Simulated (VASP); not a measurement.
# SiC (P6_3mc) in VASP: single point with PBE

Aim: the single point of SiC with PBE.

Everything below comes from runs of VASP 6.6.1. Logs are shortened: lines on timing, memory, paths and dates and some standing lists are left out, and cuts for length are marked.

## (1) The cell of the first run

The structure is hexagonal, space group P6_3mc (No. 186). The conventional cell has a = 3.094 Å, b = 3.094 Å, c = 10.129 Å, α = 90.00°, β = 90.00°, γ = 120.00°. Within 2.5 Å of Si (site symmetry 3m) lie 4 C at 1.90 Å. Within 2.5 Å of Si (site symmetry 3m) lie 4 C at 1.89 to 1.90 Å. Within 2.5 Å of C (site symmetry 3m) lie 4 Si at 1.89 to 1.90 Å. C (site symmetry 3m) has 4 Si at 1.90 Å within 2.5 Å.

## (2) Single point, PBE

File INCAR:

```
SYSTEM = SiC
PREC = Accurate
ENCUT = 600
EDIFF = 1E-6
ISMEAR = 0
SIGMA = 0.01
LREAL = .FALSE.
LASPH = .TRUE.
NELM = 120
ALGO = Normal
ISIF = 2
LWAVE = .FALSE.
LCHARG = .FALSE.
GGA = PE
NBANDS = 26
GGA_COMPAT = .FALSE.
```

File KPOINTS:

```
Automatic mesh
0
G
  10 10 3
  0 0 0
```

File POSCAR:

```
SiC
1.0
    3.0939615128      0.0000000290      0.0000000000
   -1.5469807815      2.6794492539      0.0000000000
    0.0000000000      0.0000000000     10.1287833594
Si C
4 4
Direct
    0.6666666671      0.3333333334      0.9378448601
    0.3333333337      0.6666666671      0.4378448600
    0.0000000000      0.0000000000      0.6879001300
    0.0000000000      0.0000000000      0.1879001300
    0.6666666671      0.3333333334      0.7498071200
    0.3333333337      0.6666666671      0.2498071200
    0.0000000000      0.0000000000      0.5004468900
    0.0000000000      0.0000000000      0.0004468900
```

Potentials or basis: VASP PAW PBE potentials, release 64 (Si, C).

Command:

```console
$ cat potpaw_PBE.64/Si/POTCAR potpaw_PBE.64/C/POTCAR > POTCAR
$ mpirun -np 1 vasp_std > vasp.out
```

OUTCAR:

```text
SYSTEM = SiC
   PREC = Accurate
   ENCUT = 600
   EDIFF = 1E-6
   ISMEAR = 0
   LREAL = .FALSE.
   LASPH = .TRUE.
   NELM = 120
   ISIF = 2
   GGA = PE

 ion  position               nearest neighbor table
   1  0.667  0.333  0.938-   8 1.90   8 1.90   8 1.90   5 1.90   3 3.10   3 3.10   3 3.10   4 3.10
                             4 3.10   4 3.10
   2  0.333  0.667  0.438-   7 1.90   7 1.90   7 1.90   6 1.90   4 3.10   4 3.10   4 3.10   3 3.10
                             3 3.10   3 3.10
   3  0.000  0.000  0.688-   5 1.89   5 1.89   5 1.89   7 1.90   1 3.10   1 3.10   1 3.10   2 3.10
                             2 3.10   2 3.10
   4  0.000  0.000  0.188-   6 1.89   6 1.89   6 1.89   8 1.90   2 3.10   2 3.10   2 3.10   1 3.10
                             1 3.10   1 3.10
   5  0.667  0.333  0.750-   3 1.89   3 1.89   3 1.89   1 1.90
   6  0.333  0.667  0.250-   4 1.89   4 1.89   4 1.89   2 1.90
   7  0.000  0.000  0.500-   2 1.90   2 1.90   2 1.90   3 1.90
   8  0.000  0.000  0.000-   1 1.90   1 1.90   1 1.90   4 1.90

  LATTYP: Found a hexagonal cell.
 ALAT       =     3.0939615128
 C/A-ratio  =     3.2737263594

  Lattice vectors:

 A1 = (   3.0939615128,   0.0000000290,   0.0000000000)
 A2 = (  -1.5469807815,   2.6794492539,   0.0000000000)
 A3 = (   0.0000000000,   0.0000000000,  10.1287833594)

Analysis of symmetry for initial positions (statically):
=====================================================================
 Subroutine PRICEL returns:
 Original cell was already a primitive cell.

 Routine SETGRP: Setting up the symmetry group for a
 hexagonal supercell.

 Subroutine GETGRP returns: Found 12 space group operations
 (whereof  6 operations were pure point group operations)
 out of a pool of 24 trial point group operations.

The static configuration has the point symmetry C_3v.
 The point group associated with its full space group is C_6v.

Analysis of symmetry for dynamics (positions and initial velocities):
=====================================================================
 Subroutine PRICEL returns:
 Original cell was already a primitive cell.

 Routine SETGRP: Setting up the symmetry group for a
 hexagonal supercell.

 Subroutine GETGRP returns: Found 12 space group operations
 (whereof  6 operations were pure point group operations)
 out of a pool of 24 trial point group operations.

The dynamic configuration has the point symmetry C_3v.
 The point group associated with its full space group is C_6v.

 Subroutine INISYM returns: Found 12 space group operations
 (whereof  6 operations are pure point group operations),
 and found     1 'primitive' translations

----------------------------------------------------------------------------------------

                                     Primitive cell

  volume of cell :      83.9688

  direct lattice vectors                    reciprocal lattice vectors
     3.093961513  0.000000029  0.000000000     0.323210224  0.186605514  0.000000000
    -1.546980782  2.679449254  0.000000000    -0.000000003  0.373211022  0.000000000
     0.000000000  0.000000000 10.128783359     0.000000000  0.000000000  0.098728541

  length of vectors
     3.093961513  3.093961513 10.128783359     0.373211022  0.373211022  0.098728541

  position of ions in fractional coordinates (direct lattice)
     0.666666667  0.333333333  0.937844860
     0.333333334  0.666666667  0.437844860
     0.000000000  0.000000000  0.687900130
     0.000000000  0.000000000  0.187900130
     0.666666667  0.333333333  0.749807120
     0.333333334  0.666666667  0.249807120
     0.000000000  0.000000000  0.500446890
     0.000000000  0.000000000  0.000446890

  ion indices of the primitive-cell ions
   primitive index   ion index
                 1           1
                 2           2
                 3           3
                 4           4
                 5           5
                 6           6
                 7           7
                 8           8

----------------------------------------------------------------------------------------

 KPOINTS: Automatic mesh

Automatic generation of k-mesh.
 Grid dimensions read from file:
 generate k-points for:   10   10    3

 Generating k-lattice:

  Cartesian coordinates                     Fractional coordinates (reciprocal lattice)
     0.032321022  0.018660551  0.000000000     0.100000000  0.000000000  0.000000000
    -0.000000000  0.037321102  0.000000000     0.000000000  0.100000000  0.000000000
     0.000000000  0.000000000  0.032909514     0.000000000  0.000000000  0.333333333

  Length of vectors
     0.037321102  0.037321102  0.032909514

  Shift w.r.t. Gamma in fractional coordinates (k-lattice)
     0.000000000  0.000000000  0.000000000

 Subroutine IBZKPT returns following result:
 ===========================================

 Found     28 irreducible k-points:

 Following reciprocal coordinates:
            Coordinates               Weight
  0.000000  0.000000  0.000000      1.000000
  0.100000 -0.000000  0.000000      6.000000
  0.200000 -0.000000  0.000000      6.000000
  0.300000  0.000000  0.000000      6.000000
  0.400000 -0.000000  0.000000      6.000000
  0.500000  0.000000  0.000000      3.000000
[... 16 lines left out ...]
  0.300000  0.100000  0.333333     24.000000
  0.400000  0.100000  0.333333     24.000000
 [... further k-points ...]
   k-points           NKPTS =     28   k-points in BZ     NKDIM =     28   number of bands    NBANDS=     26
   number of dos      NEDOS =    301   number of ions     NIONS =      8
   total plane-waves  NPLWV =  65856
   dimension x,y,z NGX =    28 NGY =   28 NGZ =   84
   dimension x,y,z NGXF=    56 NGYF=   56 NGZF=  168
   ions per type =               4   4
   NGX,Y,Z   is equivalent  to a cutoff of  15.05, 15.05, 13.79 a.u.
   NGXF,Y,Z  is equivalent  to a cutoff of  30.09, 30.09, 27.57 a.u.
 SYSTEM =  SiC
   PREC   = accura    normal or accurate (medium, high low for compatibility)
   ISTART =      0    job   : 0-new  1-cont  2-samecut
   ICHARG =      2    charge: 1-file 2-atom 10-const
   ISPIN  =      1    spin polarized calculation?
   LNONCOLLINEAR =      F non collinear calculations
   LSORBIT =      F    spin-orbit coupling
   LASPH  =      T    aspherical Exc in radial PAW
   ENCUT  =  600.0 eV  44.10 Ry    6.64 a.u.   6.18  6.18 20.23*2*pi/ulx,y,z
   NELM   =    120;   NELMIN=  2; NELMDL= -5     # of ELM steps
   EDIFF  = 0.1E-05   stopping-criterion for ELM
   LREAL  =      F    real-space projection
   EDIFFG = 0.1E-04   stopping-criterion for IOM
   NSW    =      0    number of steps for IOM
   IBRION =     -1    ionic relax: 0-MD 1-quasi-New 2-CG
   NFREE  =      0    steps in history (QN), initial steepest desc. (CG)
   ISIF   =      2    stress and relaxation
   ISYM   =      2    0-nonsym 1-usesym 2-fastsym
   POTIM  = 0.5000    time-step for ionic-motion
   TEBEG  =    0.0;   TEEND  =   0.0 temperature during run
   PSTRESS=    0.0 pullay stress
   NELECT =      32.0000    total number of electrons
   NUPDOWN=      -1.0000    fix difference up-down
   EMIN   =  10.00;   EMAX   =-10.00  energy-range for DOS
   EFERMI =   0.00;   METHOD = LEGACY
   ISMEAR =     0;   SIGMA  =   0.01  broadening in eV -4-tet -1-fermi 0-gaus
   EFERMI_NEDOS =   21; number of points for ismear=-14 and -15
   IALGO  =     38    algorithm
   IMIX   =      4    mixing-type and parameters
     AMIX     =   0.40;   BMIX     =  1.00
     AMIX_MAG =   1.60;   BMIX_MAG =  1.00
  volume/ion in A,a.u.               =      10.50        70.83
  Fermi-wavevector in a.u.,A,eV,Ry     =   1.186913  2.242940 19.167379  1.408763
  Thomas-Fermi vector in A             =   2.323076
   LORBIT       =      0    0 simple, 1 ext, 2 COOP (PROOUT), +10 PAW based schemes
   GGA     = PE    functional components
   LHFCALC =     F    Hartree Fock is set to
   AEXX    =    0.0000 exact exchange contribution
   IVDW    =     0    specifies the selected vdW correction
   LEPSILON=     F    determine dielectric tensor
   LRPA    =     F    only Hartree local field effects (RPA)
 non-spin polarized calculation
 Gauss-broadening in eV      SIGMA  =   0.01
  energy-cutoff  :      600.00
  volume of cell :       83.97
 maximum number of plane-waves:      2824
 NGX is ok and might be reduce to    28

 number of electron      32.0000000 magnetization

 Free energy of the ion-electron system (eV)
  ---------------------------------------------------
  ext. energy  EPLUGINS =         0.00000000
  ---------------------------------------------------
  free energy    TOTEN  =       -60.25425526 eV

  energy without entropy =      -60.25425526  energy(sigma->0) =      -60.25425526

 E-fermi :   8.0795     XC(G=0): -11.2904

 val. band max:        8.0118752210   @ k =   0.0000   0.0000   0.0000
 cond. band min:      10.2352474522   @ k =   0.5000   0.0000   0.0000
 fundamental gap:      2.2233722312
 Fermi energy:         8.0794740669

 k-point     1 :       0.0000    0.0000    0.0000
  band No.  band energies     occupation
      1      -7.3547      2.00000
      2      -6.1914      2.00000
      3      -6.1556      2.00000
      4      -3.8422      2.00000
      5      -0.5163      2.00000
      6       3.6593      2.00000
[... 18 lines left out ...]
     25      15.3023      0.00000
     26      15.9875      0.00000

 k-point     2 :       0.1000   -0.0000    0.0000
  band No.  band energies     occupation
      1      -7.1831      2.00000
      2      -6.0257      2.00000
      3      -5.9891      2.00000
      4      -3.6977      2.00000
      5      -0.3602      2.00000
      6       3.7058      2.00000
[... 18 lines left out ...]
     25      15.5230      0.00000
[... 608 lines left out ...]
     25      16.2161      0.00000
     26      17.2060      0.00000

 k-point    24 :       0.4000    0.1000    0.3333
  band No.  band energies     occupation
      1      -4.0652      2.00000
      2      -3.7806      2.00000
      3      -2.8921      2.00000
      4      -2.5252      2.00000
      5      -0.0588      2.00000
      6       0.2825      2.00000
[... 18 lines left out ...]
     25      15.8795      0.00000
     26      16.7826      0.00000

 [... further k-points ...]

------------------------ aborting loop because EDIFF is reached ----------------------------------------

  FORCE on cell =-STRESS in cart. coord.  units (eV):
  Direction    XX          YY          ZZ          XY          YZ          ZX
  --------------------------------------------------------------------------------------
  -------------------------------------------------------------------------------------
  Total       -0.0801127     -0.0801127     -0.0772361     -0.0000000     -0.0000000      0.0000000
  in kB       -1.5286007     -1.5286007     -1.4737132     -0.0000000     -0.0000000      0.0000000
  external PRESSURE =      -1.5103048 kB  Pullay stress =       0.0000000 kB

 VOLUME and BASIS-vectors are now :
 -----------------------------------------------------------------------------
  energy-cutoff  :      600.00
  volume of cell :       83.97
      direct lattice vectors                 reciprocal lattice vectors
     3.093961513  0.000000029  0.000000000     0.323210224  0.186605514  0.000000000
    -1.546980782  2.679449254  0.000000000    -0.000000003  0.373211022  0.000000000
     0.000000000  0.000000000 10.128783359     0.000000000  0.000000000  0.098728541

 POSITION                                       TOTAL-FORCE (eV/Angst)
 -----------------------------------------------------------------------------------
      1.54698      0.89315      9.49923        -0.000000      0.000000      0.001027
     -0.00000      1.78630      4.43484         0.000000     -0.000000      0.001027
      0.00000      0.00000      6.96759         0.000000      0.000000     -0.001203
      0.00000      0.00000      1.90320         0.000000     -0.000000     -0.001203
      1.54698      0.89315      7.59463        -0.000000      0.000000     -0.000118
     -0.00000      1.78630      2.53024        -0.000000     -0.000000     -0.000118
      0.00000      0.00000      5.06892        -0.000000     -0.000000      0.000295
      0.00000      0.00000      0.00453         0.000000     -0.000000      0.000295
 -----------------------------------------------------------------------------------
    total drift:                               -0.000001     -0.000000     -0.000950

  FREE ENERGIE OF THE ION-ELECTRON SYSTEM (eV)
  ---------------------------------------------------
  free  energy   TOTEN  =       -60.2542552605 eV

  energy  without entropy=      -60.2542552605  energy(sigma->0) =      -60.25425526
```

It took 55 s on 1 thread of Intel Xeon 8481C, shared host; peak memory 0.26 GiB.

Results:

```
Free energy            : -60.2543 eV
Pressure               : -0.2 GPa
Band gap on the k mesh : 2.22 eV (least direct gap 3.34 eV)
```
